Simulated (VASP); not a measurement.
# Ti3N3O in VASP: single point with PBE

Aim: the single point of Ti3N3O with PBE.

Program: VASP 6.6.1. These are calculated values, not measurements. Logs are shortened: lines on timing, memory, paths and dates and some standing lists are left out, and cuts for length are marked.

### Step 1. The cell of the first run

The cell holds a slab with vacuum, 7 atoms: a = 3.003 Å, b = 3.003 Å, c = 23.054 Å, α = 90.00°, β = 90.00°, γ = 120.00°.

### Step 2. Single point, PBE, collinear spin, ferromagnetic start

File INCAR:

```
SYSTEM = Ti3N3O
PREC = Accurate ; ENCUT = 520
EDIFF = 1E-6 ; ISMEAR = 0
SIGMA = 0.1 ; LREAL = .False.
LASPH = .True. ; NELM = 150
ALGO = Normal ; ISIF = 2
LWAVE = .False. ; LCHARG = .True.
ISPIN = 2 ; MAGMOM = 0 0 0 0 0 0 2
LORBIT = 11 ; LMAXMIX = 4
LDIPOL = .True. ; IDIPOL = 3
DIPOL = 0.5 0.5 0.342 ; GGA = PE
LELF = .True. ; LVHAR = .True.
LVACPOTAV = .True. ; NBANDS = 42
```

File KPOINTS:

```
regular mesh
0
Gamma
  9 9 1
  0 0 0
```

File POSCAR:

```
Ti3N3O
1.0
    3.0028555065      0.0000000000      0.0000000000
   -1.5014277533      2.6005491526      0.0000000000
    0.0000000000      0.0000000000     23.0541471875
N Ti O
3 3 1
Direct
    0.3333333333      0.6666666667      0.1735045746
    0.0000000000      0.0000000000      0.2798551255
    0.6666666667      0.3333333333      0.3877458571
    0.6666666667      0.3333333333      0.2266798501
    0.3333333333      0.6666666667      0.3342486897
    0.0000000000      0.0000000000      0.4361101326
    0.5000000000      0.0000000000      0.5579970963
```

Potentials or basis: VASP PAW PBE potentials, release 64 (N, Ti_sv, O).

Command:

```
$ cat potpaw_PBE.64/N/POTCAR potpaw_PBE.64/Ti_sv/POTCAR potpaw_PBE.64/O/POTCAR > POTCAR
$ mpirun -np 1 vasp_std > vasp.out
```

OUTCAR:

```text
SYSTEM = Ti3N3O
   PREC = Accurate
   ENCUT = 520
   EDIFF = 1E-6
   ISMEAR = 0
   LREAL = .False.
   LASPH = .True.
   NELM = 150
   ISIF = 2
   ISPIN = 2
   LORBIT = 11
   GGA = PE

 ion  position               nearest neighbor table
   1  0.333  0.667  0.174-   4 2.12   4 2.12   4 2.12
   2  0.000  0.000  0.280-   4 2.12   4 2.12   4 2.12   5 2.14   5 2.14   5 2.14
   3  0.667  0.333  0.388-   6 2.06   6 2.06   6 2.06   5 2.13   5 2.13   5 2.13
   4  0.667  0.333  0.227-   2 2.12   2 2.12   2 2.12   1 2.12   1 2.12   1 2.12
   5  0.333  0.667  0.334-   3 2.13   3 2.13   3 2.13   2 2.14   2 2.14   2 2.14   6 2.92   6 2.92
                             6 2.92
   6  0.000  0.000  0.436-   3 2.06   3 2.06   3 2.06   5 2.92   5 2.92   5 2.92
   7  0.500  0.000  0.558-

  LATTYP: Found a hexagonal cell.
 ALAT       =     3.0028555065
 C/A-ratio  =     7.6774080996

  Lattice vectors:

 A1 = (   3.0028555065,   0.0000000000,   0.0000000000)
 A2 = (  -1.5014277533,   2.6005491526,   0.0000000000)
 A3 = (   0.0000000000,   0.0000000000,  23.0541471875)

Analysis of symmetry for initial positions (statically):
=====================================================================
 Subroutine PRICEL returns:
 Original cell was already a primitive cell.

 Routine SETGRP: Setting up the symmetry group for a
 hexagonal supercell.

 Subroutine GETGRP returns: Found  2 space group operations
 (whereof  2 operations were pure point group operations)
 out of a pool of 24 trial point group operations.

The static configuration has the point symmetry C_1h.

Analysis of symmetry for dynamics (positions and initial velocities):
=====================================================================
 Subroutine PRICEL returns:
 Original cell was already a primitive cell.

 Routine SETGRP: Setting up the symmetry group for a
 hexagonal supercell.

 Subroutine GETGRP returns: Found  2 space group operations
 (whereof  2 operations were pure point group operations)
 out of a pool of 24 trial point group operations.

The dynamic configuration has the point symmetry C_1h.

Analysis of structural, dynamic, and magnetic symmetry:
=====================================================================
 Subroutine PRICEL returns:
 Original cell was already a primitive cell.

 Routine SETGRP: Setting up the symmetry group for a
 hexagonal supercell.

 Subroutine GETGRP returns: Found  2 space group operations
 (whereof  2 operations were pure point group operations)
 out of a pool of 24 trial point group operations.

The overall configuration has the point symmetry C_1h.

 Subroutine INISYM returns: Found  2 space group operations
 (whereof  2 operations are pure point group operations),
 and found     1 'primitive' translations
[... 152 lines left out ...]
  free energy    TOTEN  =       -57.67208680 eV

  energy without entropy =      -57.65209360  energy(sigma->0) =      -57.66209020

 E-fermi :  -1.5559     XC(G=0):  -5.7183

 val. band max:       -1.5669516286   @ k =   0.2222   0.2222   0.0000
 cond. band min:      -1.5479957402   @ k =   0.2222   0.2222   0.0000
 fundamental gap:      0.0189558884
 Fermi energy:        -1.5559091564

 spin component 1

 k-point     1 :       0.0000    0.0000    0.0000
  band No.  band energies     occupation
      1     -59.1121      1.00000
      2     -58.9010      1.00000
      3     -58.0902      1.00000
      4     -35.5968      1.00000
      5     -35.1700      1.00000
      6     -35.1692      1.00000
[... 1021 lines left out ...]
     39       2.1323      0.00000
     40       2.3963      0.00000

 [... further k-points ...]

 spin component 2

 k-point     1 :       0.0000    0.0000    0.0000
  band No.  band energies     occupation
      1     -59.0924      1.00000
      2     -59.0214      1.00000
      3     -58.0886      1.00000
      4     -35.6431      1.00000
      5     -35.2482      1.00000
      6     -35.1385      1.00000
[... 1021 lines left out ...]
     39       2.0661      0.00000
     40       2.3898      0.00000

 [... further k-points ...]

 [bands above 40 left out]

------------------------ aborting loop because EDIFF is reached ----------------------------------------

  FORCE on cell =-STRESS in cart. coord.  units (eV):
  Direction    XX          YY          ZZ          XY          YZ          ZX
  --------------------------------------------------------------------------------------
  -------------------------------------------------------------------------------------
  Total       -2.4954840     -1.7562124     -8.8580451      0.0000000      0.0101232     -0.0000000
  in kB      -22.2083765    -15.6292829    -78.8315207      0.0000000      0.0900910     -0.0000000
  external PRESSURE =     -38.8897267 kB  Pullay stress =       0.0000000 kB

 VOLUME and BASIS-vectors are now :
 -----------------------------------------------------------------------------
  energy-cutoff  :      520.00
  volume of cell :      180.03
      direct lattice vectors                 reciprocal lattice vectors
     3.002855506  0.000000000  0.000000000     0.333016357  0.192267083  0.000000000
    -1.501427753  2.600549153  0.000000000     0.000000000  0.384534166  0.000000000
     0.000000000  0.000000000 23.054147187     0.000000000  0.000000000  0.043376144

 POSITION                                       TOTAL-FORCE (eV/Angst)
 -----------------------------------------------------------------------------------
     -0.00000      1.73370      4.00000         0.000000     -0.001564      4.218131
      0.00000      0.00000      6.45182        -0.000000      0.005477      1.286580
      1.50143      0.86685      8.93915        -0.000000      0.029712      0.177852
      1.50143      0.86685      5.22591        -0.000000      0.001755     -5.466252
     -0.00000      1.73370      7.70582         0.000000     -0.018537     -0.162846
      0.00000      0.00000     10.05415         0.000000     -0.023410      1.792164
      1.50143      0.00000     12.86415        -0.000000      0.006567     -1.845629
 -----------------------------------------------------------------------------------
    total drift:                               -0.000000     -0.000001      0.000751

  FREE ENERGIE OF THE ION-ELECTRON SYSTEM (eV)
  ---------------------------------------------------
  free  energy   TOTEN  =       -57.6720868003 eV

  energy  without entropy=      -57.6520936015  energy(sigma->0) =      -57.66209020

 vacuum level on the upper side and lower side of the slab         6.676         6.698

 total charge

# of ion       s       p       d       tot
------------------------------------------
    1        1.311   2.199   0.000   3.510
    2        1.250   2.492   0.000   3.743
    3        1.252   2.498   0.000   3.749
    4        2.193   6.225   1.884  10.302
    5        2.180   6.222   1.974  10.376
    6        2.172   6.143   1.994  10.309
    7        1.622   2.951   0.000   4.574
--------------------------------------------------
tot         11.979  28.731   5.852  46.563

 magnetization (x)

# of ion       s       p       d       tot
------------------------------------------
    1       -0.000  -0.007   0.000  -0.007
    2       -0.000  -0.002   0.000  -0.002
    3       -0.000   0.002   0.000   0.001
    4       -0.000  -0.000   0.002   0.001
    5        0.000   0.000   0.039   0.040
    6       -0.007  -0.017  -0.131  -0.155
    7        0.012   1.286   0.000   1.299
--------------------------------------------------
tot          0.004   1.262  -0.091   1.176
```

stdout:

```text
POSCAR found type information on POSCAR N TiO
 POSCAR found :  3 types and       7 ions
 scaLAPACK will be used
 LDA part: xc-table for (Slater+PW92), standard interpolation
 POSCAR, INCAR and KPOINTS ok, starting setup
 FFT: planning ... GRIDC
 FFT: planning ... GRID_SOFT
 FFT: planning ... GRID
 WAVECAR not read
 entering main loop
 -----------------------------------------------------------------------------
|                                                                             |
|           W    W    AA    RRRRR   N    N  II  N    N   GGGG   !!!           |
|           W    W   A  A   R    R  NN   N  II  NN   N  G    G  !!!           |
|           W    W  A    A  R    R  N N  N  II  N N  N  G       !!!           |
|           W WW W  AAAAAA  RRRRR   N  N N  II  N  N N  G  GGG   !            |
|           WW  WW  A    A  R   R   N   NN  II  N   NN  G    G                |
|           W    W  A    A  R    R  N    N  II  N    N   GGGG   !!!           |
|                                                                             |
|     Did not find any points to average over, which means that no vacuum     |
|     field-free region was found. Please increase the size of  your cell     |
|     in the dimension of the dipole correction to obtain accurate            |
|     workfunction values.                                                    |
|                                                                             |
 -----------------------------------------------------------------------------
```

Run time: 26 min. Hardware: 1 thread of Intel Xeon 8481C, shared host; peak memory 0.57 GiB.

What came out:

| Property | Result |
| --- | --- |
| Free energy | -57.6721 eV |
| Largest force | 5.466 eV/Å |
| Net moment | 1.31 μB per cell |
| Site moments | N -0.01, -0.00, +0.00; Ti +0.00, +0.04, -0.15; O +1.30 μB |
| Valence electrons inside the program's atomic spheres | N 3.51, 3.74, 3.75; Ti 10.30, 10.38, 10.31; O 4.57 |

Forces in eV/Å, atoms in the order of the input:
```
N    0.000 -0.002  4.218
N    0.000  0.005  1.287
N    0.000  0.030  0.178
Ti   0.000  0.002 -5.466
Ti   0.000 -0.019 -0.163
Ti   0.000 -0.023  1.792
O    0.000  0.007 -1.846
```

Levels at points of the mesh, in eV from the Fermi level:
Spin up:
| k point | band 27 | band 28 | band 29 | band 30 | band 31 | band 32 |
| --- | --- | --- | --- | --- | --- | --- |
| (0.00, 0.00, 0.00) | -0.28 | -0.28 | 0.28 | 0.29 | 0.44 | 1.40 |
Spin down:
| k point | band 26 | band 27 | band 28 | band 29 | band 30 | band 31 |
| --- | --- | --- | --- | --- | --- | --- |
| (0.00, 0.00, 0.00) | -0.29 | 0.25 | 0.25 | 0.41 | 1.18 | 1.36 |
